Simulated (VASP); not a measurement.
Write the native input for VASP 6.6.1 that does the following.

```yaml
Task: single point
Functional: PBEsol
Potentials_or_basis: VASP PAW PBE potentials, release 64 (In_d, Sb)
Cutoff: 500 eV
k_mesh: 10 × 10 × 10
Occupations: gaussian, width 0.01 eV
Spin: no spin polarisation
Dipole_correction: no
Further_INCAR_settings: ALGO = Normal; EDIFF = 1e-06; NBANDS = 16
```

The structure of InSb lies in POSCAR:

```
InSb
1.0
    0.0000000000      3.2599850297      3.2599850297
    3.2599850297      0.0000000000      3.2599850297
    3.2599850297      3.2599850297      0.0000000000
In Sb
1 1
Direct
    0.0000000000      0.0000000000      0.0000000000
    0.2500000000      0.2500000000      0.2500000000
```

These files were run (other wordings do the same):

INCAR

```
SYSTEM = InSb
PREC     = Accurate       ! precision mode
ENCUT    = 500            ! plane-wave cutoff, eV
EDIFF    = 1E-6           ! SCF threshold, eV
ISMEAR   = 0              ! smearing method
SIGMA    = 0.01           ! smearing width, eV
LREAL    = .False.        ! projectors in reciprocal space
LASPH    = .True.         ! aspherical terms in the spheres
NELM     = 120            ! most SCF steps
ALGO     = Normal         ! electronic algorithm
ISIF     = 2              ! what is computed and relaxed
LWAVE    = .False.        ! write WAVECAR
LCHARG   = .False.        ! write CHGCAR
GGA      = PS             ! functional
NBANDS   = 16             ! bands
GGA_COMPAT= .False.
```

KPOINTS

```
regular mesh
0
Gamma
  10 10 10
  0 0 0
```

Potentials or basis: VASP PAW PBE potentials, release 64 (In_d, Sb).

The run is started by

```bash
$ cat potpaw_PBE.64/In_d/POTCAR potpaw_PBE.64/Sb/POTCAR > POTCAR
$ mpirun -np 1 vasp_std > vasp.out
```

Results of the run:

```json
{
 "Pressure": "0.0 GPa",
 "Band gap on the k mesh": "zero (filled and empty bands touch)"
}
```

Caveat: semilocal functionals underestimate gaps, and a narrow one can read as zero; the PAW data sets were made with another functional, which shifts forces and pressure a little; spin-orbit coupling is left out, which moves the levels of the heavy elements.

Wall time 46 s on 1 thread of Intel Xeon 8481C, on a shared host, peak memory 0.23 GiB.
